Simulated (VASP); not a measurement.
# Cu (Fm-3m) in VASP: single point with r2SCAN+rVV10

Aim: the single point of Cu with r2SCAN+rVV10.

All numbers are computed with VASP 6.6.1; they aren't measurements. Logs are shortened: lines on timing, memory, paths and dates and some standing lists are left out, and cuts for length are marked.

## Step 1: The cell of the first run

It takes space group Fm-3m (No. 225, cubic). Conventional cell: a = 3.564 Å, b = 3.564 Å, c = 3.564 Å, α = 90.00°, β = 90.00°, γ = 90.00°. Within 3.3 Å of Cu (site symmetry m-3m) lie 12 Cu at 2.52 Å.

## Step 2: Single point, r2SCAN+rVV10

POSCAR reads:

```
Cu
1.0
    0.0000000000      1.7817978945      1.7817978945
    1.7817978945      0.0000000000      1.7817978945
    1.7817978945      1.7817978945      0.0000000000
Cu
1
Direct
    0.0000000000      0.0000000000      0.0000000000
```

INCAR.step1 reads:

```
SYSTEM = Cu
PREC = Accurate
ENCUT = 660
ISMEAR = 0
SIGMA = 0.1
LREAL = .False.
LASPH = .True.
NELM = 120
NBANDS = 12
GGA = PE
ALGO = Normal
EDIFF = 1E-5
LWAVE = .True.
LCHARG = .False.
GGA_COMPAT = .False.
```

INCAR.step2 reads:

```
SYSTEM = Cu
PREC = Accurate
ENCUT = 660
EDIFF = 1E-6
ISMEAR = 0
SIGMA = 0.1
LREAL = .False.
LASPH = .True.
NELM = 120
ALGO = Normal
ISIF = 2
LWAVE = .False.
LCHARG = .True.
METAGGA = R2SCAN
LMIXTAU = .True.
LUSE_VDW = .True.
IVDW_NL = 2
BPARAM = 11.95
CPARAM = 0.0093
LELF = .True.
LVHAR = .True.
NBANDS = 12
ISTART = 1
GGA_COMPAT = .False.
```

KPOINTS reads:

```
regular mesh
0
Gamma
  20 20 20
  0 0 0
```

Potentials or basis: VASP PAW PBE potentials, release 64 (Cu).

The run is started by

```
cat potpaw_PBE.64/Cu/POTCAR > POTCAR
cp INCAR.step1 INCAR
mpirun -np 1 vasp_std > vasp.out
cp INCAR.step2 INCAR
mpirun -np 1 vasp_std > vasp.out
```

OUTCAR:

```text
SYSTEM = Cu
   PREC = Accurate
   ENCUT = 660
   EDIFF = 1E-6
   ISMEAR = 0
   LREAL = .False.
   LASPH = .True.
   NELM = 120
   ISIF = 2
   METAGGA = R2SCAN
   IVDW_NL = 2
   BPARAM = 11.95
   ISTART = 1

 ion  position               nearest neighbor table
   1  0.000  0.000  0.000-

  LATTYP: Found a face centered cubic cell.
 ALAT       =     3.5635957890

  Lattice vectors:

 A1 = (   0.0000000000,   1.7817978945,   1.7817978945)
 A2 = (   1.7817978945,   0.0000000000,   1.7817978945)
 A3 = (   1.7817978945,   1.7817978945,   0.0000000000)

Analysis of symmetry for initial positions (statically):
=====================================================================
 Subroutine PRICEL returns:
 Original cell was already a primitive cell.

 Routine SETGRP: Setting up the symmetry group for a
 face centered cubic supercell.

 Subroutine GETGRP returns: Found 48 space group operations
 (whereof 48 operations were pure point group operations)
 out of a pool of 48 trial point group operations.

The static configuration has the point symmetry O_h .

Analysis of symmetry for dynamics (positions and initial velocities):
=====================================================================
 Subroutine PRICEL returns:
 Original cell was already a primitive cell.

 Routine SETGRP: Setting up the symmetry group for a
 face centered cubic supercell.

 Subroutine GETGRP returns: Found 48 space group operations
 (whereof 48 operations were pure point group operations)
 out of a pool of 48 trial point group operations.

The dynamic configuration has the point symmetry O_h .

 Subroutine INISYM returns: Found 48 space group operations
 (whereof 48 operations are pure point group operations),
 and found     1 'primitive' translations

----------------------------------------------------------------------------------------

                                     Primitive cell

  volume of cell :      11.3137

  direct lattice vectors                    reciprocal lattice vectors
     0.000000000  1.781797894  1.781797894    -0.280615440  0.280615440  0.280615440
     1.781797894  0.000000000  1.781797894     0.280615440 -0.280615440  0.280615440
     1.781797894  1.781797894  0.000000000     0.280615440  0.280615440 -0.280615440

  length of vectors
     2.519842748  2.519842748  2.519842748     0.486040199  0.486040199  0.486040199

  position of ions in fractional coordinates (direct lattice)
     0.000000000  0.000000000  0.000000000

  ion indices of the primitive-cell ions
   primitive index   ion index
                 1           1

----------------------------------------------------------------------------------------

 KPOINTS: regular mesh

Automatic generation of k-mesh.
 Grid dimensions read from file:
 generate k-points for:   20   20   20

 Generating k-lattice:

  Cartesian coordinates                     Fractional coordinates (reciprocal lattice)
    -0.014030772  0.014030772  0.014030772     0.050000000  0.000000000  0.000000000
     0.014030772 -0.014030772  0.014030772     0.000000000  0.050000000  0.000000000
     0.014030772  0.014030772 -0.014030772     0.000000000  0.000000000  0.050000000

  Length of vectors
     0.024302010  0.024302010  0.024302010

  Shift w.r.t. Gamma in fractional coordinates (k-lattice)
     0.000000000  0.000000000  0.000000000

 Subroutine IBZKPT returns following result:
 ===========================================

 Found    256 irreducible k-points:

 Following reciprocal coordinates:
            Coordinates               Weight
  0.000000  0.000000  0.000000      1.000000
  0.050000  0.000000  0.000000      8.000000
  0.100000  0.000000  0.000000      8.000000
  0.150000  0.000000  0.000000      8.000000
  0.200000  0.000000  0.000000      8.000000
  0.250000  0.000000  0.000000      8.000000
[... 16 lines left out ...]
 -0.400000  0.050000  0.000000     24.000000
 -0.350000  0.050000  0.000000     24.000000
 [... further k-points ...]
   k-points           NKPTS =    256   k-points in BZ     NKDIM =    256   number of bands    NBANDS=     12
   number of dos      NEDOS =    301   number of ions     NIONS =      1
   total plane-waves  NPLWV =  13824
   dimension x,y,z NGX =    24 NGY =   24 NGZ =   24
   dimension x,y,z NGXF=    48 NGYF=   48 NGZF=   48
   ions per type =               1
   NGX,Y,Z   is equivalent  to a cutoff of  15.83, 15.83, 15.83 a.u.
   NGXF,Y,Z  is equivalent  to a cutoff of  31.67, 31.67, 31.67 a.u.
 SYSTEM =  Cu
   PREC   = accura    normal or accurate (medium, high low for compatibility)
   ISTART =      1    job   : 0-new  1-cont  2-samecut
   ICHARG =      0    charge: 1-file 2-atom 10-const
   ISPIN  =      1    spin polarized calculation?
   LNONCOLLINEAR =      F non collinear calculations
   LSORBIT =      F    spin-orbit coupling
   LASPH  =      T    aspherical Exc in radial PAW
   ENCUT  =  660.0 eV  48.51 Ry    6.96 a.u.   5.28  5.28  5.28*2*pi/ulx,y,z
   NELM   =    120;   NELMIN=  2; NELMDL=  0     # of ELM steps
   EDIFF  = 0.1E-05   stopping-criterion for ELM
   LREAL  =      F    real-space projection
[... 7 lines left out ...]
   TEBEG  =    0.0;   TEEND  =   0.0 temperature during run
   PSTRESS=    0.0 pullay stress
   NELECT =      11.0000    total number of electrons
   NUPDOWN=      -1.0000    fix difference up-down
   EMIN   =  10.00;   EMAX   =-10.00  energy-range for DOS
   EFERMI =   0.00;   METHOD = LEGACY
   ISMEAR =     0;   SIGMA  =   0.10  broadening in eV -4-tet -1-fermi 0-gaus
   EFERMI_NEDOS =   21; number of points for ismear=-14 and -15
   IALGO  =     38    algorithm
   IMIX   =      4    mixing-type and parameters
     AMIX     =   0.40;   BMIX     =  1.00
     AMIX_MAG =   1.60;   BMIX_MAG =  1.00
  volume/ion in A,a.u.               =      11.31        76.35
  Fermi-wavevector in a.u.,A,eV,Ry     =   1.621825  3.064805 35.787620  2.630316
  Thomas-Fermi vector in A             =   2.715538
   LORBIT       =      0    0 simple, 1 ext, 2 COOP (PROOUT), +10 PAW based schemes
   METAGGA = R2SCAN    functional components
   LHFCALC =     F    Hartree Fock is set to
   AEXX    =    0.0000 exact exchange contribution
   IVDW_NL    =     2    kernel type
   BPARAM     =11.9500
   IVDW    =     0    specifies the selected vdW correction
   LEPSILON=     F    determine dielectric tensor
   LRPA    =     F    only Hartree local field effects (RPA)
 non-spin polarized calculation
 Gauss-broadening in eV      SIGMA  =   0.10
  energy-cutoff  :      660.00
  volume of cell :       11.31
 maximum number of plane-waves:       448
 NGX is ok and might be reduce to    24

 number of electron      11.0000001 magnetization

 Free energy of the ion-electron system (eV)
  ---------------------------------------------------
  ext. energy  EPLUGINS =         0.00000000
  ---------------------------------------------------
  free energy    TOTEN  =       -10.53911508 eV

  energy without entropy =      -10.53793476  energy(sigma->0) =      -10.53852492

 E-fermi :   7.8860     XC(G=0): -14.0640

 val. band max:        7.8424321864   @ k =   0.4500   0.3000   0.0000
 cond. band min:       7.8873509278   @ k =   0.5000   0.2500   0.1000
 fundamental gap:      0.0449187414
 Fermi energy:         7.8859770125

 k-point     1 :       0.0000    0.0000    0.0000
  band No.  band energies     occupation
      1      -2.1090      2.00000
      2       4.6522      2.00000
      3       4.6522      2.00000
      4       4.6522      2.00000
      5       5.5261      2.00000
      6       5.5261      2.00000
      7      31.6469      0.00000
      8      35.0246      0.00000
      9      35.0246      0.00000
     10      35.0246      0.00000
     11      37.4512      0.00000
     12      37.4512      0.00000

 k-point     2 :       0.0500    0.0000    0.0000
  band No.  band energies     occupation
      1      -2.0112      2.00000
      2       4.6302      2.00000
      3       4.6711      2.00000
      4       4.6711      2.00000
      5       5.5183      2.00000
      6       5.5183      2.00000
      7      31.1951      0.00000
      8      33.6124      0.00000
      9      34.6804      0.00000
     10      34.6804      0.00000
     11      37.9287      0.00000
     12      37.9287      0.00000

 k-point     3 :       0.1000    0.0000    0.0000
  band No.  band energies     occupation
      1      -1.7207      2.00000
      2       4.5694      2.00000
      3       4.7217      2.00000
      4       4.7217      2.00000
      5       5.5011      2.00000
      6       5.5011      2.00000
      7      29.2690      0.00000
      8      32.6849      0.00000
      9      34.0356      0.00000
     10      34.0356      0.00000
     11      38.9329      0.00000
     12      38.9329      0.00000

 k-point     4 :       0.1500    0.0000    0.0000
  band No.  band energies     occupation
      1      -1.2465      2.00000
      2       4.4846      2.00000
      3       4.7834      2.00000
      4       4.7834      2.00000
      5       5.4935      2.00000
      6       5.4935      2.00000
      7      26.6129      0.00000
      8      32.3581      0.00000
      9      33.4048      0.00000
     10      33.4048      0.00000
     11      39.4247      0.00000
     12      39.8546      0.00000

 k-point     5 :       0.2000    0.0000    0.0000
  band No.  band energies     occupation
      1      -0.6071      2.00000
      2       4.4016      2.00000
      3       4.8226      2.00000
      4       4.8226      2.00000
      5       5.5266      2.00000
      6       5.5266      2.00000
      7      23.8984      0.00000
      8      32.0384      0.00000
      9      32.8673      0.00000
     10      32.8673      0.00000
     11      39.4416      0.00000
     12      39.5177      0.00000
[... 228 lines left out ...]
      1       2.4779      2.00000
      2       4.5660      2.00000
      3       4.6352      2.00000
      4       5.7509      2.00000
      5       6.1554      2.00000
      6       7.1500      2.00000
      7      12.2193      0.00000
      8      29.4309      0.00000
      9      30.8892      0.00000
     10      31.0575      0.00000
     11      35.5720      0.00000
     12      35.7546      0.00000

 k-point    22 :      -0.4500    0.0500    0.0000
  band No.  band energies     occupation
      1       2.4606      2.00000
      2       4.5750      2.00000
      3       4.6356      2.00000
      4       5.7285      2.00000
      5       6.1156      2.00000
      6       7.0297      2.00000
      7      12.4600      0.00000
      8      29.2127      0.00000
      9      30.9760      0.00000
     10      31.4323      0.00000
     11      35.1567      0.00000
     12      36.0318      0.00000

 k-point    23 :      -0.4000    0.0500    0.0000
  band No.  band energies     occupation
      1       2.3157      2.00000
      2       4.6107      2.00000
      3       4.6620      2.00000
      4       5.3937      2.00000
      5       6.0188      2.00000
      6       6.5097      2.00000
      7      13.8482      0.00000
      8      29.0690      0.00000
      9      31.1537      0.00000
     10      32.1366      0.00000
     11      34.9496      0.00000
     12      36.4385      0.00000

 k-point    24 :      -0.3500    0.0500    0.0000
  band No.  band energies     occupation
      1       1.9510      2.00000
      2       4.6671      2.00000
      3       4.7108      2.00000
      4       4.8349      2.00000
      5       5.8781      2.00000
      6       6.1841      2.00000
      7      15.7962      0.00000
      8      29.0392      0.00000
      9      31.5339      0.00000
     10      32.9217      0.00000
     11      35.0187      0.00000
     12      36.9241      0.00000

 [... further k-points ...]

------------------------ aborting loop because EDIFF is reached ----------------------------------------

  FORCE on cell =-STRESS in cart. coord.  units (eV):
  Direction    XX          YY          ZZ          XY          YZ          ZX
  --------------------------------------------------------------------------------------
  -------------------------------------------------------------------------------------
  Total        0.0352267      0.0352267      0.0352267     -0.0000000     -0.0000000     -0.0000000
  in kB        4.9885786      4.9885786      4.9885786     -0.0000000     -0.0000000     -0.0000000
  external PRESSURE =       4.9885786 kB  Pullay stress =       0.0000000 kB

 VOLUME and BASIS-vectors are now :
 -----------------------------------------------------------------------------
  energy-cutoff  :      660.00
  volume of cell :       11.31
      direct lattice vectors                 reciprocal lattice vectors
     0.000000000  1.781797894  1.781797894    -0.280615440  0.280615440  0.280615440
     1.781797894  0.000000000  1.781797894     0.280615440 -0.280615440  0.280615440
     1.781797894  1.781797894  0.000000000     0.280615440  0.280615440 -0.280615440

 POSITION                                       TOTAL-FORCE (eV/Angst)
 -----------------------------------------------------------------------------------
      0.00000      0.00000      0.00000        -0.000000      0.000000      0.000000
 -----------------------------------------------------------------------------------
    total drift:                               -0.000000      0.000000     -0.000000

  FREE ENERGIE OF THE ION-ELECTRON SYSTEM (eV)
  ---------------------------------------------------
  free  energy   TOTEN  =       -10.5391150797 eV

  energy  without entropy=      -10.5379347609  energy(sigma->0) =      -10.53852492
```

Run time: 2.5 min. Hardware: 1 thread of Intel Xeon (Emerald Rapids), shared host; peak memory 0.25 GiB.

What came out:

```
Free energy            : -10.5391 eV
Pressure               : 0.5 GPa
Band gap on the k mesh : zero (an odd number of electrons rules out a gap without spin polarisation)
```

Caveat: the PAW data sets were made with another functional, which shifts forces and pressure a little.

The gap in the log of VASP goes by the Fermi energy; the results here count the filled bands.